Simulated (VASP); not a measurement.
# Ge in VASP: a series of runs

Runs on Ge. Level: PBE+D3(BJ). Tasks: single point.

Program: VASP 6.6.1. These are calculated values, not measurements. Logs are shortened: lines on timing, memory, paths and dates and some standing lists are left out, and cuts for length are marked.

### Step 1. The cell of the first run

The cell holds a slab with vacuum, 4 atoms: a = 4.023 Å, b = 4.023 Å, c = 18.869 Å, α = 90.00°, β = 90.00°, γ = 120.00°.

### Step 2. Single point, PBE+D3(BJ) (layers slid over each other)

The input, INCAR:

```
  PREC = Accurate
  ENCUT = 520
  EDIFF = 1E-7
  ISMEAR = 0
  SIGMA = 0.1
  LREAL = F
  LASPH = T
  NELM = 60
  ALGO = Normal
  ISIF = 2
  LWAVE = F
  LCHARG = F
  LDIPOL = T
  IDIPOL = 3
  DIPOL = 0.5 0.5 0.377
  GGA = PE
  IVDW = 12
  NBANDS = 36
```

The input, KPOINTS:

```
regular mesh
0
Gamma
  9 9 1
```

The input, POSCAR:

```
Ge
1.0
    4.0226895311      0.0000000000      0.0000000000
   -2.0113447656      3.4837513255      0.0000000000
    0.0000000000      0.0000000000     18.8685220517
Ge
4
Direct
    0.3333333333      0.6666666667      0.2747571332
    0.6666666667      0.3333333333      0.2384924472
    0.6666666667      1.2222222222      0.5150653573
    1.0000000000      0.8888888889      0.4788006714
```

Potentials or basis: VASP PAW PBE potentials, release 64 (Ge_d).

Run with:

```
$ cat potpaw_PBE.64/Ge_d/POTCAR > POTCAR
$ mpirun -np 1 vasp_std > vasp.out
```

OUTCAR:

```text
PREC = Accurate
   ENCUT = 520
   EDIFF = 1E-7
   ISMEAR = 0
   LREAL = F
   LASPH = T
   NELM = 60
   ISIF = 2
   GGA = PE
   IVDW = 12
 IVDW          = 12

 ion  position               nearest neighbor table
   1  0.333  0.667  0.275-   2 2.42   2 2.42   2 2.42
   2  0.667  0.333  0.238-   1 2.42   1 2.42   1 2.42
   3  0.667  0.222  0.515-   4 2.42   4 2.42   4 2.42
   4  0.000  0.889  0.479-   3 2.42   3 2.42   3 2.42

  LATTYP: Found a hexagonal cell.
 ALAT       =     4.0226895311
 C/A-ratio  =     4.6905240650

  Lattice vectors:

 A1 = (   4.0226895311,   0.0000000000,   0.0000000000)
 A2 = (  -2.0113447656,   3.4837513255,   0.0000000000)
 A3 = (   0.0000000000,   0.0000000000,  18.8685220517)

Analysis of symmetry for initial positions (statically):
=====================================================================
 Subroutine PRICEL returns:
 Original cell was already a primitive cell.

 Routine SETGRP: Setting up the symmetry group for a
 hexagonal supercell.

 Subroutine GETGRP returns: Found  2 space group operations
 (whereof  1 operations were pure point group operations)
 out of a pool of 24 trial point group operations.

The static configuration has the point symmetry C_1 .
 The point group associated with its full space group is S_2 .

Analysis of symmetry for dynamics (positions and initial velocities):
=====================================================================
 Subroutine PRICEL returns:
 Original cell was already a primitive cell.

 Routine SETGRP: Setting up the symmetry group for a
 hexagonal supercell.

 Subroutine GETGRP returns: Found  2 space group operations
 (whereof  1 operations were pure point group operations)
 out of a pool of 24 trial point group operations.

The dynamic configuration has the point symmetry C_1 .
 The point group associated with its full space group is S_2 .

 Subroutine INISYM returns: Found  2 space group operations
 (whereof  1 operations are pure point group operations),
 and found     1 'primitive' translations

----------------------------------------------------------------------------------------

                                     Primitive cell

  volume of cell :     264.4244

  direct lattice vectors                    reciprocal lattice vectors
     4.022689531  0.000000000  0.000000000     0.248589903  0.143523447  0.000000000
    -2.011344766  3.483751326  0.000000000     0.000000000  0.287046895  0.000000000
     0.000000000  0.000000000 18.868522052     0.000000000  0.000000000  0.052998322

  length of vectors
     4.022689531  4.022689531 18.868522052     0.287046895  0.287046895  0.052998322

  position of ions in fractional coordinates (direct lattice)
     0.333333333  0.666666667  0.274757133
     0.666666667  0.333333333  0.238492447
     0.666666667  0.222222222  0.515065357
     1.000000000  0.888888889  0.478800671

  ion indices of the primitive-cell ions
   primitive index   ion index
                 1           1
                 2           2
                 3           3
                 4           4

----------------------------------------------------------------------------------------

 KPOINTS: regular mesh

Automatic generation of k-mesh.
 Grid dimensions read from file:
 generate k-points for:    9    9    1

 Generating k-lattice:

  Cartesian coordinates                     Fractional coordinates (reciprocal lattice)
     0.027621100  0.015947050  0.000000000     0.111111111 -0.000000000  0.000000000
     0.000000000  0.031894099  0.000000000     0.000000000  0.111111111  0.000000000
     0.000000000  0.000000000  0.052998322     0.000000000  0.000000000  1.000000000

  Length of vectors
     0.031894099  0.031894099  0.052998322

  Shift w.r.t. Gamma in fractional coordinates (k-lattice)
     0.000000000  0.000000000  0.000000000

 Subroutine IBZKPT returns following result:
 ===========================================

 Found     41 irreducible k-points:

 Following reciprocal coordinates:
            Coordinates               Weight
  0.000000  0.000000  0.000000      1.000000
  0.111111  0.000000  0.000000      2.000000
  0.000000  0.111111  0.000000      2.000000
 -0.111111  0.111111  0.000000      2.000000
  0.222222 -0.000000  0.000000      2.000000
  0.000000  0.222222  0.000000      2.000000
[... 16 lines left out ...]
  0.333333  0.111111  0.000000      2.000000
 -0.111111  0.444444  0.000000      2.000000
 [... further k-points ...]
   k-points           NKPTS =     41   k-points in BZ     NKDIM =     41   number of bands    NBANDS=     36
   number of dos      NEDOS =    301   number of ions     NIONS =      4
   total plane-waves  NPLWV = 126000
   dimension x,y,z NGX =    30 NGY =   30 NGZ =  140
   dimension x,y,z NGXF=    60 NGYF=   60 NGZF=  280
   ions per type =               4
   NGX,Y,Z   is equivalent  to a cutoff of  12.40, 12.40, 12.34 a.u.
   NGXF,Y,Z  is equivalent  to a cutoff of  24.80, 24.80, 24.67 a.u.
 SYSTEM =  unknown system
   PREC   = accura    normal or accurate (medium, high low for compatibility)
   ISTART =      0    job   : 0-new  1-cont  2-samecut
   ICHARG =      2    charge: 1-file 2-atom 10-const
   ISPIN  =      1    spin polarized calculation?
   LNONCOLLINEAR =      F non collinear calculations
   LSORBIT =      F    spin-orbit coupling
   LASPH  =      T    aspherical Exc in radial PAW
   ENCUT  =  520.0 eV  38.22 Ry    6.18 a.u.   7.48  7.48 35.08*2*pi/ulx,y,z
   NELM   =     60;   NELMIN=  2; NELMDL= -5     # of ELM steps
   EDIFF  = 0.1E-06   stopping-criterion for ELM
   LREAL  =      F    real-space projection
   EDIFFG = 0.1E-05   stopping-criterion for IOM
   NSW    =      0    number of steps for IOM
   IBRION =     -1    ionic relax: 0-MD 1-quasi-New 2-CG
   NFREE  =      0    steps in history (QN), initial steepest desc. (CG)
   ISIF   =      2    stress and relaxation
   ISYM   =      2    0-nonsym 1-usesym 2-fastsym
   POTIM  = 0.5000    time-step for ionic-motion
   TEBEG  =    0.0;   TEEND  =   0.0 temperature during run
   PSTRESS=    0.0 pullay stress
   NELECT =      56.0000    total number of electrons
   NUPDOWN=      -1.0000    fix difference up-down
   EMIN   =  10.00;   EMAX   =-10.00  energy-range for DOS
   EFERMI =   0.00;   METHOD = LEGACY
   ISMEAR =     0;   SIGMA  =   0.10  broadening in eV -4-tet -1-fermi 0-gaus
   EFERMI_NEDOS =   21; number of points for ismear=-14 and -15
   IALGO  =     38    algorithm
   IMIX   =      4    mixing-type and parameters
     AMIX     =   0.40;   BMIX     =  1.00
     AMIX_MAG =   1.60;   BMIX_MAG =  1.00
  volume/ion in A,a.u.               =      66.11       446.11
  Fermi-wavevector in a.u.,A,eV,Ry     =   0.975821  1.844035 12.955840  0.952227
  Thomas-Fermi vector in A             =   2.106391
   LORBIT       =      0    0 simple, 1 ext, 2 COOP (PROOUT), +10 PAW based schemes
   GGA     = PE    functional components
   LHFCALC =     F    Hartree Fock is set to
   AEXX    =    0.0000 exact exchange contribution
   IVDW    =    12    specifies the selected vdW correction
   LEPSILON=     F    determine dielectric tensor
   LRPA    =     F    only Hartree local field effects (RPA)
 non-spin polarized calculation
 Gauss-broadening in eV      SIGMA  =   0.10
  energy-cutoff  :      520.00
  volume of cell :      264.42
 maximum number of plane-waves:      7165
 NGX is ok and might be reduce to    30

 dipolmoment           0.000000      0.000000      0.000041 electrons x Angstroem

 number of electron      55.9999992 magnetization

 dipolmoment           0.000000      0.000000     -0.000003 electrons x Angstroem

 Free energy of the ion-electron system (eV)
  ---------------------------------------------------
  ext. energy  EPLUGINS =         0.00000000
  ---------------------------------------------------
  free energy    TOTEN  =       -16.18310130 eV

  energy without entropy =      -16.18235063  energy(sigma->0) =      -16.18272597

 E-fermi :  -1.3717     XC(G=0):  -4.4074

 val. band max:       -1.4874204755   @ k =   0.3333   0.3333   0.0000
 cond. band min:      -1.2565834634   @ k =   0.3333   0.3333   0.0000
 fundamental gap:      0.2308370121
 Fermi energy:        -1.3717055862

 k-point     1 :       0.0000    0.0000    0.0000
  band No.  band energies     occupation
      1     -25.8524      2.00000
      2     -25.8523      2.00000
      3     -25.8523      2.00000
      4     -25.8522      2.00000
      5     -25.8021      2.00000
      6     -25.8020      2.00000
[... 28 lines left out ...]
     35       2.6186      0.00000
     36       2.6309      0.00000

 k-point     2 :       0.1111    0.0000    0.0000
  band No.  band energies     occupation
      1     -25.8589      2.00000
      2     -25.8588      2.00000
      3     -25.8570      2.00000
      4     -25.8569      2.00000
      5     -25.8141      2.00000
      6     -25.8139      2.00000
[... 28 lines left out ...]
     35       3.0064      0.00000
     36       3.1086      0.00000

 k-point     3 :       0.0000    0.1111    0.0000
  band No.  band energies     occupation
      1     -25.8588      2.00000
      2     -25.8587      2.00000
      3     -25.8571      2.00000
      4     -25.8570      2.00000
      5     -25.8141      2.00000
      6     -25.8138      2.00000
[... 28 lines left out ...]
     35       2.9941      0.00000
     36       3.1088      0.00000
[... 742 lines left out ...]
 k-point    23 :       0.3333    0.1111    0.0000
  band No.  band energies     occupation
      1     -25.8802      2.00000
      2     -25.8802      2.00000
      3     -25.8663      2.00000
      4     -25.8662      2.00000
      5     -25.8478      2.00000
      6     -25.8476      2.00000
[... 28 lines left out ...]
     35       4.6956      0.00000
     36       4.7399      0.00000

 k-point    24 :      -0.1111    0.4444    0.0000
  band No.  band energies     occupation
      1     -25.8801      2.00000
      2     -25.8801      2.00000
      3     -25.8664      2.00000
      4     -25.8663      2.00000
      5     -25.8478      2.00000
      6     -25.8475      2.00000
[... 28 lines left out ...]
     35       4.5830      0.00000
     36       4.9581      0.00000

 [... further k-points ...]

------------------------ aborting loop because EDIFF is reached ----------------------------------------

 vacuum level on the upper side and lower side of the slab       (xc-potential included)        -0.090        -0.089

 Edisp (eV)   -0.80630

 E8    (eV) :    -0.3705

  FORCE on cell =-STRESS in cart. coord.  units (eV):
  Direction    XX          YY          ZZ          XY          YZ          ZX
  --------------------------------------------------------------------------------------
  -------------------------------------------------------------------------------------
  Total      -0.28302    -0.21839    -0.68980     0.02499    -0.04355     0.04948
  in kB      -1.71485    -1.32324    -4.17960     0.15142    -0.26386     0.29978
  external pressure =       -2.41 kB  Pullay stress =        0.00 kB

 VOLUME and BASIS-vectors are now :
 -----------------------------------------------------------------------------
  energy-cutoff  :      520.00
  volume of cell :      264.42
      direct lattice vectors                 reciprocal lattice vectors
     4.022689531  0.000000000  0.000000000     0.248589903  0.143523447  0.000000000
    -2.011344766  3.483751326  0.000000000     0.000000000  0.287046895  0.000000000
     0.000000000  0.000000000 18.868522052     0.000000000  0.000000000  0.052998322

 POSITION                                       TOTAL-FORCE (eV/Angst)
 -----------------------------------------------------------------------------------
     -0.00000      2.32250      5.18426        -0.016827      0.018941      0.133802
      2.01134      1.16125      4.50000         0.002859     -0.005473      0.023335
      2.23483      0.77417      9.71852        -0.002859      0.005473     -0.023335
     -1.78786      3.09667      9.03426         0.016827     -0.018941     -0.133802
 -----------------------------------------------------------------------------------
    total drift:                               -0.000136      0.000249     -0.000063

  FREE ENERGIE OF THE ION-ELECTRON SYSTEM (eV)
  ---------------------------------------------------
  free  energy   TOTEN  =       -16.9894003780 eV

  energy  without entropy=      -16.9886497008  energy(sigma->0) =      -16.98902504

 vacuum level on the upper side and lower side of the slab         3.060         3.063
```

It took 4.9 min on 1 thread of Intel Xeon 6975P-C (Granite Rapids), shared host; peak memory 0.53 GiB.

What came out:

- Free energy: -16.9894 eV
- Largest force: 0.136 eV/Å
- Band gap on the k mesh: 0.23 eV
- Dispersion energy per atom: -0.202 eV

Forces on the atoms (eV/Å):
```
Ge  -0.017  0.019  0.134
Ge   0.003 -0.005  0.023
Ge  -0.003  0.005 -0.023
Ge   0.017 -0.019 -0.134
```

Levels at points of the mesh, in eV from the valence-band top:
```csv
k point,band 25,band 26,band 27,band 28,band 29,band 30,band 31,band 32
"(0.00, 0.00, 0.00)",-0.32,-0.31,-0.29,-0.28,0.63,0.82,2.14,3.46
```

Caveat: the cell differs from its parent crystal (layers slid over each other).

### Step 3. Single point, PBE+D3(BJ) (layers slid over each other)

The input, INCAR:

```
SYSTEM = Ge
ALGO = Normal
DIPOL = 0.5 0.5 0.377
EDIFF = 1E-6
ENCUT = 520
GGA = PE
IDIPOL = 3
ISIF = 2
ISMEAR = 0
IVDW = 12
LASPH = .TRUE.
LCHARG = .FALSE.
LDIPOL = .TRUE.
LREAL = .FALSE.
LWAVE = .FALSE.
NBANDS = 36
NELM = 100
PREC = Accurate
SIGMA = 0.1
```

The input, KPOINTS:

```
k-points
0
G
  9 9 1
  0 0 0
```

POSCAR, as its differences from that of step 2:

```diff
@@ -10,3 +10,3 @@
     0.6666666667      0.3333333333      0.2384924472
-    0.6666666667      1.2222222222      0.5150653573
-    1.0000000000      0.8888888889      0.4788006714
+    0.1111111111      1.4444444444      0.5150653573
+    0.4444444444      1.1111111111      0.4788006714
```

Potentials or basis: VASP PAW PBE potentials, release 64 (Ge_d).

Run with:

```
$ cat potpaw_PBE.64/Ge_d/POTCAR > POTCAR
$ mpirun -np 1 vasp_std > vasp.out
```

Run time: 5.4 min. Hardware: 1 thread of Intel Xeon 6975P-C (Granite Rapids), shared host; peak memory 0.52 GiB.

Results (log left out):

| Item | Value |
| --- | --- |
| Free energy | -16.9928 eV |
| Largest force | 0.150 eV/Å |
| Band gap on the k mesh | 0.47 eV |
| Dispersion energy per atom | -0.201 eV |

Forces in eV/Å, atoms in the order of the input:
```
Ge  -0.010  0.033  0.146
Ge   0.008  0.011  0.003
Ge  -0.008 -0.011 -0.003
Ge   0.010 -0.033 -0.146
```

Levels at points of the mesh, in eV from the valence-band top:
```tsv
k point	band 25	band 26	band 27	band 28	band 29	band 30	band 31	band 32
(0.00, 0.00, 0.00)	-0.23	-0.21	-0.20	-0.18	0.75	0.88	2.26	3.58
```

Caveat: the cell differs from its parent crystal (layers slid over each other).

### Step 4. Single point, PBE+D3(BJ) (layers slid over each other)

The input, INCAR:

```
PREC = Accurate
ENCUT = 520
EDIFF = 1E-6
ISMEAR = 0
SIGMA = 0.1
LREAL = False
LASPH = True
NELM = 100
ALGO = Normal
ISIF = 2
LWAVE = False
LCHARG = True
LDIPOL = True
IDIPOL = 3
DIPOL = 0.5 0.5 0.377
GGA = PE
IVDW = 12
LELF = True
LVHAR = True
LVACPOTAV = True
NBANDS = 36
```

The input, KPOINTS:

```
Automatic mesh
0
Gamma
  9 9 1
```

POSCAR, as its differences from that of step 3:

```diff
@@ -10,3 +10,3 @@
     0.6666666667      0.3333333333      0.2384924472
-    0.1111111111      1.4444444444      0.5150653573
-    0.4444444444      1.1111111111      0.4788006714
+    0.4444444444      1.1111111111      0.5150653573
+    0.7777777778      0.7777777778      0.4788006714
```

Run with:

```
$ cat potpaw_PBE.64/Ge_d/POTCAR > POTCAR
$ mpirun -np 1 vasp_std > vasp.out
```

Wall time 5.9 min (1 thread of Intel Xeon 6975P-C (Granite Rapids), shared host); peak memory 0.52 GiB.

The run converged. Its results:

* Free energy: -16.9985 eV
* Largest force: 0.155 eV/Å
* Band gap on the k mesh: 0.30 eV
* Dispersion energy per atom: -0.201 eV

Forces in eV/Å, atoms in the order of the input:
```
Ge   0.032  0.016  0.151
Ge  -0.002 -0.009  0.018
Ge   0.002  0.009 -0.018
Ge  -0.032 -0.016 -0.151
```

Levels at points of the mesh, in eV from the valence-band top:
```tsv
k point	band 25	band 26	band 27	band 28	band 29	band 30	band 31	band 32
(0.00, 0.00, 0.00)	-0.30	-0.30	-0.26	-0.26	0.66	0.84	2.16	3.50
```

Caveat: the cell differs from its parent crystal (layers slid over each other).

### Step 5. Overview

| cell | gap on the mesh (eV) | largest force (eV/Å) |
| --- | --- | --- |
| as given, atomic positions A | 0.23 | 0.14 |
| as given, atomic positions B | 0.47 | 0.15 |
| as given, atomic positions C | 0.30 | 0.16 |

Alike in all rows: task single point; level PBE+D3(BJ); potentials or basis VASP PAW PBE potentials, release 64 (Ge_d); no spin polarisation; k mesh 9 × 9 × 1; cutoff (eV) 520; smearing gaussian 0.1 eV.

Absolute energies hang on the potentials; compare differences alone.
